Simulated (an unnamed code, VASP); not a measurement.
# One calculation of HC18O, two programs

```
C O H
1.0
     7.39800    0.00000    0.00000
    -3.69900    6.40686    0.00000
     0.00000    0.00000   11.00000
C O H
18 1 1
Direct
  0.99016 0.99681 0.08016
  0.21212 0.10777 0.08051
  0.99081 0.33049 0.08537
  0.21101 0.43894 0.09247
  0.99104 0.66395 0.08523
  0.21098 0.77600 0.09242
  0.32302 0.99593 0.08524
  0.54605 0.10858 0.08704
  0.32290 0.33051 0.08498
  0.54601 0.44096 0.08665
  0.32330 0.66368 0.12983
  0.54804 0.77597 0.09248
  0.65650 0.99618 0.08538
  0.87909 0.10790 0.08077
  0.65684 0.33013 0.08648
  0.87838 0.44092 0.08705
  0.65646 0.66407 0.08498
  0.87921 0.77486 0.08052
  0.31695 0.66981 0.26401
  0.38950 0.59935 0.29479
```

Alike in both runs: functional PBEsol; k mesh 2 × 2 × 1; occupations gaussian, width 0.02 eV; collinear spin.

The unnamed code relaxed the structure, and its values are those at the end. VASP's run is a single point on that final structure, the one shown.

```csv
,VASP,unnamed code
version,VASP 6.6.1,unnamed code
potentials or method,"VASP PAW PBE potentials, release 64 (C, O, H)","scalar-relativistic, plane waves, PAW"
plane-wave cutoff (eV),520,420
valence electrons in the cell,79,79
```

|  | VASP | unnamed code | unnamed code less VASP |
| --- | --- | --- | --- |
| rms of the force components (eV/Å) | 0.027 | 0.003 | -0.0248 |
| net moment per atom (μB) | 0.00 | 0.00 | 0.000 |

VASP's potentials were made for PBE, not for PBEsol, and the unnamed code warns of the same on its side. The unnamed code's warnings: filled band counts differ across k points, seeded moment not kept, xc potential rough in thin density.

The k mesh is coarse, so the values compare programs but aren't converged.

Time and hardware:

- unnamed code: 5.8 min of wall time on 2 threads of an AMD EPYC (Zen 3), started by `dft run input.yaml --threads 2 --pin off --max-ram 5120MiB --backend cpu --events-out ev --progress --plain --runs-dir out`.

Each time is that of a single run on a host shared with other jobs, which can slow it. The unnamed code's time covers its whole relaxation, of 15 steps. The unnamed code was a development build.
